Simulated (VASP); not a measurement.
Set up this calculation in VASP 6.6.1, as the native input.

```yaml
Task: relaxation of cell and atoms
Functional: PBE
Potentials_or_basis: VASP PAW PBE potentials, release 64 (Zr_sv, Ti_sv, N)
Cutoff: 600 eV
k_mesh: 12 × 12 × 6
Occupations: gaussian, width 0.1 eV
Spin: no spin polarisation
Dipole_correction: no
Further_INCAR_settings: ALGO = Normal; EDIFF = 1e-06; IBRION = 2; EDIFFG = -0.01; NSW = 100; ISIF = 3
```

The structure of ZrTi2N3 lies in POSCAR:

```
ZrTi2N3
1.0
    3.0915952000      0.0000000000      0.0000000000
   -1.5457976000      2.6774000000      0.0000000000
    0.0000000000      0.0000000000      7.5634759000
Zr Ti N
1 2 3
Direct
    0.0000000000      0.0000000000      0.0000000000
    0.3333333000      0.6666667000      0.6586120000
    0.6666667000      0.3333333000      0.3413880000
    0.6666667000      0.3333333000      0.8171620000
    0.0000000000      0.0000000000      0.5000000000
    0.3333333000      0.6666667000      0.1828380000
```

One way to write it, as run:

INCAR

```
PREC = Accurate
ENCUT = 600
EDIFF = 1E-6
ISMEAR = 0
SIGMA = 0.1
LREAL = False
LASPH = True
NELM = 100
ALGO = Normal
ISIF = 3
LWAVE = False
LCHARG = False
GGA = PE
IBRION = 2
NSW = 100
EDIFFG = -0.01
```

KPOINTS

```
regular mesh
0
Gamma
  12 12 6
```

Potentials or basis: VASP PAW PBE potentials, release 64 (Zr_sv, Ti_sv, N).

Command:

```sh
$ cat potpaw_PBE.64/Zr_sv/POTCAR potpaw_PBE.64/Ti_sv/POTCAR potpaw_PBE.64/N/POTCAR > POTCAR
$ mpirun -np 1 vasp_std > vasp.out
```

Results of the run:

* Relaxed volume: 10.45 Å³/atom
* Relaxed cell: a = 3.093 Å, b = 3.093 Å, c = 7.564 Å, α = 90.00°, β = 90.00°, γ = 120.00°
* Space group after relaxing (to 0.1 Å): P-3m1 (No. 164)
* Energy gained by relaxing: 0.0 meV/atom
* Ionic steps: 5
* Pressure after relaxing: 0.0 GPa
* Largest force after relaxing: 0.006 eV/Å
* Band gap on the k mesh: zero (an odd number of electrons rules out a gap without spin polarisation)

Caveat: an odd number of electrons without spin polarisation forces a metal; a magnetic or distorted state may lie lower.

Run time: 13 min on 1 thread of Intel(R) Xeon(R) Platinum 8488C (Sapphire Rapids), with other jobs on the host, peak memory 0.38 GiB.
